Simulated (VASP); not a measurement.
# GaN (P1) in VASP: single point with PBE

Aim: the single point of GaN with PBE.

Everything below comes from runs of VASP 6.6.1. Logs are shortened: lines on timing, memory, paths and dates and some standing lists are left out, and cuts for length are marked.

**1. The cell of the first run**

The typed cell holds 8 atoms: a = 4.572 Å, b = 4.517 Å, c = 4.527 Å, α = 89.65°, β = 91.14°, γ = 89.60°.

**2. Single point, PBE (atoms moved at random and the cell strained at random)**

File INCAR:

```
ALGO = Normal
EDIFF = 1E-7
ENCUT = 520
GGA = PE
ISIF = 2
ISMEAR = 0
LASPH = True
LCHARG = False
LREAL = False
LWAVE = False
NBANDS = 46
NELM = 100
PREC = Accurate
SIGMA = 0.05
```

File KPOINTS:

```
k-points
0
Gamma
  6 6 6
```

File POSCAR:

```
GaN
1.0
    4.5713646596     -0.0159350436      0.0450853994
    0.0159350436     -4.5171280784     -0.0137661221
   -0.0450853994     -0.0137661221     -4.5267127893
Ga N
4 4
Direct
    0.0419420708      0.5058053095      0.5335860111
    0.4940083742      0.0084380604      0.4483923589
    0.5576111317      0.5065844116     -0.0725003060
   -0.0116148911     -0.1300594159      0.0154295990
    0.7489785024      0.7510708812      0.7944215942
    0.2126104374      0.2229480531      0.8375635194
    0.2061186522      0.7933344788      0.2742601996
    0.7503457225      0.3418782213      0.1688470237
```

Potentials or basis: VASP PAW PBE potentials, release 64 (Ga_d, N).

Command:

```
> cat potpaw_PBE.64/Ga_d/POTCAR potpaw_PBE.64/N/POTCAR > POTCAR
> mpirun -np 1 vasp_std > vasp.out
```

OUTCAR:

```text
EDIFF = 1E-7
   ENCUT = 520
   GGA = PE
   ISIF = 2
   ISMEAR = 0
   LASPH = True
   LREAL = False
   NELM = 100
   PREC = Accurate

 ion  position               nearest neighbor table
   1  0.042  0.506  0.534-   7 1.91   6 2.01   5 2.12   8 2.23   4 2.75   4 2.86   3 2.87
   2  0.494  0.008  0.448-   7 1.81   5 2.25   8 2.30
   3  0.558  0.507  0.927-   5 1.54   8 1.57   6 2.07   4 2.60   1 2.87
   4  0.988  0.870  0.015-   7 1.56   5 1.57   6 2.07   3 2.60   1 2.75   1 2.86
   5  0.749  0.751  0.794-   3 1.54   4 1.57   1 2.12   2 2.25
   6  0.213  0.223  0.838-   1 2.01   4 2.07   3 2.07
   7  0.206  0.793  0.274-   4 1.56   2 1.81   1 1.91
   8  0.750  0.342  0.169-   3 1.57   1 2.23   2 2.30

  LATTYP: Found a triclinic cell.
 ALAT       =     4.5171771615
 B/A-ratio  =     1.4177846700
 C/A-ratio  =     1.7362793999
 COS(alpha) =     0.0007760148
 COS(beta)  =     0.5835082618
 COS(gamma) =     0.7003410661

  Lattice vectors:

 A1 = (   0.0159350436,  -4.5171280784,  -0.0137661221)
 A2 = (  -4.5554296160,  -4.5011930348,  -0.0588515215)
 A3 = (   4.5422143038,  -4.5468292441,  -4.4953935120)

Analysis of symmetry for initial positions (statically):
=====================================================================
 Subroutine PRICEL returns:
 Original cell was already a primitive cell.

 Routine SETGRP: Setting up the symmetry group for a
 triclinic supercell.

 Subroutine GETGRP returns: Found  1 space group operations
 (whereof  1 operations were pure point group operations)
 out of a pool of  2 trial point group operations.

The static configuration has the point symmetry C_1 .

Analysis of symmetry for dynamics (positions and initial velocities):
=====================================================================
 Subroutine PRICEL returns:
 Original cell was already a primitive cell.

 Routine SETGRP: Setting up the symmetry group for a
 triclinic supercell.

 Subroutine GETGRP returns: Found  1 space group operations
 (whereof  1 operations were pure point group operations)
 out of a pool of  2 trial point group operations.

The dynamic configuration has the point symmetry C_1 .

 Subroutine INISYM returns: Found  1 space group operations
 (whereof  1 operations are pure point group operations),
[... 109 lines left out ...]
   LREAL  =      F    real-space projection
   EDIFFG = 0.1E-05   stopping-criterion for IOM
   NSW    =      0    number of steps for IOM
   IBRION =     -1    ionic relax: 0-MD 1-quasi-New 2-CG
   NFREE  =      0    steps in history (QN), initial steepest desc. (CG)
   ISIF   =      2    stress and relaxation
   ISYM   =      2    0-nonsym 1-usesym 2-fastsym
   POTIM  = 0.5000    time-step for ionic-motion
   TEBEG  =    0.0;   TEEND  =   0.0 temperature during run
   PSTRESS=    0.0 pullay stress
   NELECT =      72.0000    total number of electrons
   NUPDOWN=      -1.0000    fix difference up-down
   EMIN   =  10.00;   EMAX   =-10.00  energy-range for DOS
   EFERMI =   0.00;   METHOD = LEGACY
   ISMEAR =     0;   SIGMA  =   0.05  broadening in eV -4-tet -1-fermi 0-gaus
   EFERMI_NEDOS =   21; number of points for ismear=-14 and -15
   IALGO  =     38    algorithm
   IMIX   =      4    mixing-type and parameters
     AMIX     =   0.40;   BMIX     =  1.00
     AMIX_MAG =   1.60;   BMIX_MAG =  1.00
  volume/ion in A,a.u.               =      11.68        78.84
  Fermi-wavevector in a.u.,A,eV,Ry     =   1.500742  2.835991 30.643393  2.252226
  Thomas-Fermi vector in A             =   2.612203
   LORBIT       =      0    0 simple, 1 ext, 2 COOP (PROOUT), +10 PAW based schemes
   GGA     = PE    functional components
   LHFCALC =     F    Hartree Fock is set to
   AEXX    =    0.0000 exact exchange contribution
   IVDW    =     0    specifies the selected vdW correction
   LEPSILON=     F    determine dielectric tensor
   LRPA    =     F    only Hartree local field effects (RPA)
 non-spin polarized calculation
 Gauss-broadening in eV      SIGMA  =   0.05
  energy-cutoff  :      520.00
  volume of cell :       93.46
 maximum number of plane-waves:      2534
 NGX is ok and might be reduce to    36
   NGX = 17   NGY = 17   NGZ = 17

 number of electron      72.0000006 magnetization

 Free energy of the ion-electron system (eV)
  ---------------------------------------------------
  ext. energy  EPLUGINS =         0.00000000
  ---------------------------------------------------
  free energy    TOTEN  =       -36.99969488 eV

  energy without entropy =      -36.99969488  energy(sigma->0) =      -36.99969488

 E-fermi :   5.9654     XC(G=0): -11.5538

 val. band max:        5.7030209662   @ k =   0.3333   0.0000   0.3333
 cond. band min:       6.2352110506   @ k =   0.0000   0.0000   0.0000
 fundamental gap:      0.5321900844
 Fermi energy:         5.9654393051

 k-point     1 :       0.0000    0.0000    0.0000
  band No.  band energies     occupation
      1     -13.1359      2.00000
      2     -11.4041      2.00000
      3     -10.5283      2.00000
      4      -9.5404      2.00000
      5      -9.2984      2.00000
      6      -9.1784      2.00000
[... 1165 lines left out ...]
     45      14.0848      0.00000
     46      14.6975      0.00000

 [... further k-points ...]

------------------------ aborting loop because EDIFF is reached ----------------------------------------

  FORCE on cell =-STRESS in cart. coord.  units (eV):
  Direction    XX          YY          ZZ          XY          YZ          ZX
  --------------------------------------------------------------------------------------
  -------------------------------------------------------------------------------------
  Total       28.5500097     16.5291286     25.7251446     -5.0851886     -7.3500277    -16.4339758
  in kB      489.4155364    283.3488476    440.9905840    -87.1723098   -125.9970767   -281.7177012
  external PRESSURE =     404.5849893 kB  Pullay stress =       0.0000000 kB

 VOLUME and BASIS-vectors are now :
 -----------------------------------------------------------------------------
  energy-cutoff  :      520.00
  volume of cell :       93.46
      direct lattice vectors                 reciprocal lattice vectors
     4.571364660 -0.015935044  0.045085399     0.218777286  0.000778427 -0.002181357
     0.015935044 -4.517128078 -0.013766122    -0.000778427 -0.221384420  0.000681002
    -0.045085399 -0.013766122 -4.526712789     0.002181357  0.000681002 -0.220934654

 POSITION                                       TOTAL-FORCE (eV/Angst)
 -----------------------------------------------------------------------------------
      0.17574     -2.29280     -2.42046        -1.186691      2.169898      1.244362
      2.23821     -0.05216     -2.00759         1.261323     -2.651356     -1.414435
      2.51530     -2.30996     -4.18036       -14.610396      6.636503      0.757098
      4.53144     -3.94560     -0.03726         1.170632     -9.113092      1.146989
      3.40001     -3.41555     -3.57269        -0.565742     -6.342203     14.208360
      0.93771     -1.02200     -3.78489         1.704659     -1.770700      3.590265
      0.94252     -3.59065     -1.24313         6.651951      3.559951     -7.951496
      3.42794     -1.55859     -0.73520         5.574263      7.510999    -11.581141
 -----------------------------------------------------------------------------------
    total drift:                               -0.000981     -0.000518      0.000612

  FREE ENERGIE OF THE ION-ELECTRON SYSTEM (eV)
  ---------------------------------------------------
  free  energy   TOTEN  =       -36.9996948822 eV

  energy  without entropy=      -36.9996948822  energy(sigma->0) =      -36.99969488
```

stdout:

```text
POSCAR found type information on POSCAR GaN
 POSCAR found :  2 types and       8 ions
 scaLAPACK will be used
 LDA part: xc-table for (Slater+PW92), standard interpolation
 POSCAR, INCAR and KPOINTS ok, starting setup
 FFT: planning ... GRIDC
 FFT: planning ... GRID_SOFT
 FFT: planning ... GRID
 WAVECAR not read
 entering main loop
```

It took 11 min on 1 thread of Intel Xeon 8259CL, shared host; peak memory 0.44 GiB.

What came out:

```
Free energy            : -36.9997 eV
Pressure               : 40.5 GPa
Largest force          : 16.065 eV/Å
Band gap on the k mesh : 0.53 eV (least direct gap 0.81 eV)
```

Forces on the atoms (eV/Å):
```
Ga   -1.187   2.170   1.244
Ga    1.261  -2.651  -1.414
Ga  -14.610   6.637   0.757
Ga    1.171  -9.113   1.147
N    -0.566  -6.342  14.208
N     1.705  -1.771   3.590
N     6.652   3.560  -7.951
N     5.574   7.511 -11.581
```

Levels at points of the mesh, in eV from the valence-band top:
| k point | band 32 | band 33 | band 34 | band 35 | band 36 | band 37 | band 38 | band 39 | band 40 | band 41 |
| --- | --- | --- | --- | --- | --- | --- | --- | --- | --- | --- |
| (0.00, 0.00, 0.00) | -2.62 | -2.02 | -1.02 | -0.70 | -0.28 | 0.53 | 0.92 | 2.28 | 3.61 | 3.89 |
| (0.50, 0.00, 0.00) | -2.47 | -2.03 | -1.49 | -1.46 | -0.93 | 2.33 | 2.68 | 3.61 | 4.21 | 5.60 |
| (0.00, 0.50, 0.00) | -3.26 | -2.89 | -2.12 | -1.01 | -0.46 | 2.64 | 2.85 | 3.63 | 4.99 | 5.38 |
| (0.50, 0.50, 0.00) | -2.86 | -2.45 | -1.29 | -1.07 | -0.30 | 3.10 | 3.87 | 4.24 | 4.74 | 5.40 |
| (0.00, 0.00, 0.50) | -2.89 | -2.51 | -1.58 | -1.30 | -0.89 | 2.64 | 2.95 | 3.93 | 4.62 | 5.17 |
| (0.50, 0.00, 0.50) | -3.09 | -2.49 | -1.63 | -0.62 | -0.02 | 2.93 | 4.13 | 4.27 | 4.68 | 5.67 |
| (0.00, 0.50, 0.50) | -2.15 | -1.75 | -1.33 | -1.01 | -0.59 | 2.39 | 3.29 | 4.70 | 5.10 | 5.95 |
| (0.50, 0.50, 0.50) | -1.50 | -1.25 | -1.01 | -0.50 | -0.04 | 1.71 | 2.66 | 3.63 | 4.51 | 5.80 |

Caveat: the cell differs from its parent crystal (atoms moved at random and the cell strained at random); the cell stands under pressure; forces of over 1 eV/Å act on the atoms, so gaps and moduli don't describe the material at rest. A k mesh can miss the band edges.
